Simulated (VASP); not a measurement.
# Pb (Im-3m) in VASP: single point with r2SCAN

Aim: the single point of Pb with r2SCAN.

All numbers are computed with VASP 6.6.1; they aren't measurements. Logs are shortened: lines on timing, memory, paths and dates and some standing lists are left out, and cuts for length are marked.

## 1. The cell of the first run

Symmetry: Im-3m, No. 229, cubic system. The conventional cell has a = 3.959 Å, b = 3.959 Å, c = 3.959 Å, α = 90.00°, β = 90.00°, γ = 90.00°. Pb (site symmetry m-3m) has 14 Pb at 3.43 to 3.96 Å within 4.5 Å.

## 2. Single point, r2SCAN

Input file POSCAR:

```
Pb
1.0
   -1.9792931090      1.9792931090      1.9792931090
    1.9792931090     -1.9792931090      1.9792931090
    1.9792931090      1.9792931090     -1.9792931090
Pb
1
Direct
    0.0000000000      0.0000000000      0.0000000000
```

Input file INCAR.step1:

```
SYSTEM = Pb
PREC     = Accurate       ! precision mode
ENCUT    = 520            ! plane-wave cutoff, eV
ISMEAR   = 0              ! smearing method
SIGMA    = 0.1            ! smearing width, eV
LREAL    = .False.        ! projectors in reciprocal space
LASPH    = .True.         ! aspherical terms in the spheres
NELM     = 80             ! most SCF steps
NBANDS   = 13             ! bands
GGA      = PE             ! functional
ALGO     = Normal         ! electronic algorithm
EDIFF    = 1E-4           ! SCF threshold, eV
LWAVE    = .True.         ! write WAVECAR
LCHARG   = .False.        ! write CHGCAR
```

Input file INCAR.step2:

```
SYSTEM = Pb
PREC     = Accurate       ! precision mode
ENCUT    = 520            ! plane-wave cutoff, eV
EDIFF    = 1E-7           ! SCF threshold, eV
ISMEAR   = 0              ! smearing method
SIGMA    = 0.1            ! smearing width, eV
LREAL    = .False.        ! projectors in reciprocal space
LASPH    = .True.         ! aspherical terms in the spheres
NELM     = 80             ! most SCF steps
ALGO     = Normal         ! electronic algorithm
ISIF     = 2              ! what is computed and relaxed
LWAVE    = .False.        ! write WAVECAR
LCHARG   = .False.        ! write CHGCAR
METAGGA  = R2SCAN         ! meta-GGA
LMIXTAU  = .True.       
NBANDS   = 13             ! bands
ISTART   = 1
```

Input file KPOINTS:

```
regular mesh
0
Gamma
  16 16 16
  0 0 0
```

Potentials or basis: VASP PAW PBE potentials, release 64 (Pb_d).

The run is started by

```
cat potpaw_PBE.64/Pb_d/POTCAR > POTCAR
cp INCAR.step1 INCAR
mpirun -np 1 vasp_std > vasp.out
cp INCAR.step2 INCAR
mpirun -np 1 vasp_std > vasp.out
```

OUTCAR:

```text
SYSTEM = Pb
   PREC = Accurate
   ENCUT = 520
   EDIFF = 1E-7
   ISMEAR = 0
   LREAL = .False.
   LASPH = .True.
   NELM = 80
   ISIF = 2
   METAGGA = R2SCAN
   ISTART = 1

 ion  position               nearest neighbor table
   1  0.000  0.000  0.000-

  LATTYP: Found a body centered cubic cell.
 ALAT       =     3.9585862180

  Lattice vectors:

 A1 = (  -1.9792931090,   1.9792931090,   1.9792931090)
 A2 = (   1.9792931090,  -1.9792931090,   1.9792931090)
 A3 = (   1.9792931090,   1.9792931090,  -1.9792931090)

Analysis of symmetry for initial positions (statically):
=====================================================================
 Subroutine PRICEL returns:
 Original cell was already a primitive cell.

 Routine SETGRP: Setting up the symmetry group for a
 body centered cubic supercell.

 Subroutine GETGRP returns: Found 48 space group operations
 (whereof 48 operations were pure point group operations)
 out of a pool of 48 trial point group operations.

The static configuration has the point symmetry O_h .

Analysis of symmetry for dynamics (positions and initial velocities):
=====================================================================
 Subroutine PRICEL returns:
 Original cell was already a primitive cell.

 Routine SETGRP: Setting up the symmetry group for a
 body centered cubic supercell.

 Subroutine GETGRP returns: Found 48 space group operations
 (whereof 48 operations were pure point group operations)
 out of a pool of 48 trial point group operations.

The dynamic configuration has the point symmetry O_h .

 Subroutine INISYM returns: Found 48 space group operations
 (whereof 48 operations are pure point group operations),
 and found     1 'primitive' translations

----------------------------------------------------------------------------------------

                                     Primitive cell

  volume of cell :      31.0163

  direct lattice vectors                    reciprocal lattice vectors
    -1.979293109  1.979293109  1.979293109     0.000000000  0.252615440  0.252615440
     1.979293109 -1.979293109  1.979293109     0.252615440  0.000000000  0.252615440
     1.979293109  1.979293109 -1.979293109     0.252615440  0.252615440  0.000000000

  length of vectors
     3.428236228  3.428236228  3.428236228     0.357252182  0.357252182  0.357252182

  position of ions in fractional coordinates (direct lattice)
     0.000000000  0.000000000  0.000000000

[... 77 lines left out ...]
   EDIFFG = 0.1E-05   stopping-criterion for IOM
   NSW    =      0    number of steps for IOM
   IBRION =     -1    ionic relax: 0-MD 1-quasi-New 2-CG
   NFREE  =      0    steps in history (QN), initial steepest desc. (CG)
   ISIF   =      2    stress and relaxation
   ISYM   =      2    0-nonsym 1-usesym 2-fastsym
   POTIM  = 0.5000    time-step for ionic-motion
   TEBEG  =    0.0;   TEEND  =   0.0 temperature during run
   PSTRESS=    0.0 pullay stress
   NELECT =      14.0000    total number of electrons
   NUPDOWN=      -1.0000    fix difference up-down
   EMIN   =  10.00;   EMAX   =-10.00  energy-range for DOS
   EFERMI =   0.00;   METHOD = LEGACY
   ISMEAR =     0;   SIGMA  =   0.10  broadening in eV -4-tet -1-fermi 0-gaus
   EFERMI_NEDOS =   21; number of points for ismear=-14 and -15
   IALGO  =     38    algorithm
   IMIX   =      4    mixing-type and parameters
     AMIX     =   0.40;   BMIX     =  1.00
     AMIX_MAG =   1.60;   BMIX_MAG =  1.00
  volume/ion in A,a.u.               =      31.02       209.31
  Fermi-wavevector in a.u.,A,eV,Ry     =   1.255801  2.373119 21.456870  1.577035
  Thomas-Fermi vector in A             =   2.389540
   LORBIT       =      0    0 simple, 1 ext, 2 COOP (PROOUT), +10 PAW based schemes
   METAGGA = R2SCAN    functional components
   LHFCALC =     F    Hartree Fock is set to
   AEXX    =    0.0000 exact exchange contribution
   IVDW    =     0    specifies the selected vdW correction
   LEPSILON=     F    determine dielectric tensor
   LRPA    =     F    only Hartree local field effects (RPA)
 non-spin polarized calculation
 Gauss-broadening in eV      SIGMA  =   0.10
  energy-cutoff  :      520.00
  volume of cell :       31.02
 maximum number of plane-waves:       887
 NGX is ok and might be reduce to    28
   NGX = 13   NGY = 13   NGZ = 13

 number of electron      14.0000002 magnetization

 Free energy of the ion-electron system (eV)
  ---------------------------------------------------
  ext. energy  EPLUGINS =         0.00000000
  ---------------------------------------------------
  free energy    TOTEN  =       -56.24148346 eV

  energy without entropy =      -56.23929658  energy(sigma->0) =      -56.24039002

 E-fermi :   7.0219     XC(G=0): -10.7972

 val. band max:        6.9418510712   @ k =   0.5000   0.5000   0.3750
 cond. band min:       7.0435851358   @ k =  -0.4375   0.4375   0.3750
 fundamental gap:      0.1017340646
 Fermi energy:         7.0218647876

 k-point     1 :       0.0000    0.0000    0.0000
  band No.  band energies     occupation
      1     -10.7949      2.00000
      2     -10.7949      2.00000
      3     -10.7949      2.00000
      4     -10.5526      2.00000
      5     -10.5526      2.00000
      6      -5.1658      2.00000
      7      14.7038      0.00000
      8      14.7038      0.00000
      9      14.7038      0.00000
     10      18.8198      0.00000
     11      18.8198      0.00000
     12      18.8198      0.00000
     13      19.4566      0.00000
[... 354 lines left out ...]
  band No.  band energies     occupation
      1     -10.8321      2.00000
      2     -10.7393      2.00000
      3     -10.5913      2.00000
      4     -10.5777      2.00000
      5     -10.4984      2.00000
      6      -2.2916      2.00000
      7       5.5478      2.00000
      8       8.4438      0.00000
      9      11.8399      0.00000
     10      17.0071      0.00000
     11      18.2587      0.00000
     12      20.6491      0.00000
     13      23.1006      0.00000

 [... further k-points ...]
[... 5 lines left out ...]
  --------------------------------------------------------------------------------------
  -------------------------------------------------------------------------------------
  Total       -0.0091771     -0.0091771     -0.0091771     -0.0000000      0.0000000      0.0000000
  in kB       -0.4740506     -0.4740506     -0.4740506     -0.0000000      0.0000000      0.0000000
  external PRESSURE =      -0.4740506 kB  Pullay stress =       0.0000000 kB

 VOLUME and BASIS-vectors are now :
 -----------------------------------------------------------------------------
  energy-cutoff  :      520.00
  volume of cell :       31.02
      direct lattice vectors                 reciprocal lattice vectors
    -1.979293109  1.979293109  1.979293109     0.000000000  0.252615440  0.252615440
     1.979293109 -1.979293109  1.979293109     0.252615440  0.000000000  0.252615440
     1.979293109  1.979293109 -1.979293109     0.252615440  0.252615440  0.000000000

 POSITION                                       TOTAL-FORCE (eV/Angst)
 -----------------------------------------------------------------------------------
      0.00000      0.00000      0.00000         0.000000     -0.000000      0.000000
 -----------------------------------------------------------------------------------
    total drift:                               -0.000000     -0.000000     -0.000000

  FREE ENERGIE OF THE ION-ELECTRON SYSTEM (eV)
  ---------------------------------------------------
  free  energy   TOTEN  =       -56.2414834645 eV

  energy  without entropy=      -56.2392965780  energy(sigma->0) =      -56.24039002
```

OUTCAR.step1:

```text
SYSTEM = Pb
   PREC = Accurate
   ENCUT = 520
   ISMEAR = 0
   LREAL = .False.
   LASPH = .True.
   NELM = 80
[... 601 lines left out ...]
 -----------------------------------------------------------------------------------
      0.00000      0.00000      0.00000         0.000000     -0.000000      0.000000
 -----------------------------------------------------------------------------------
    total drift:                               -0.000000     -0.000000     -0.000000

  FREE ENERGIE OF THE ION-ELECTRON SYSTEM (eV)
  ---------------------------------------------------
  free  energy   TOTEN  =        -3.5200254069 eV

  energy  without entropy=       -3.5176960151  energy(sigma->0) =       -3.51886071
```

Wall time 3.2 min (1 thread of Intel Xeon Platinum 8488C (Sapphire Rapids), shared host); peak memory 0.2 GiB.

What came out:

| Item | Value |
| --- | --- |
| Free energy | -56.2415 eV |
| Pressure | 0.0 GPa |
| Band gap on the k mesh | zero (band 7 reaches 14.70 eV, above the bottom of band 8 at 4.99 eV) |

Caveat: the PAW data sets were made with another functional, which shifts forces and pressure a little; spin-orbit coupling is left out, which moves the levels of the heavy elements.
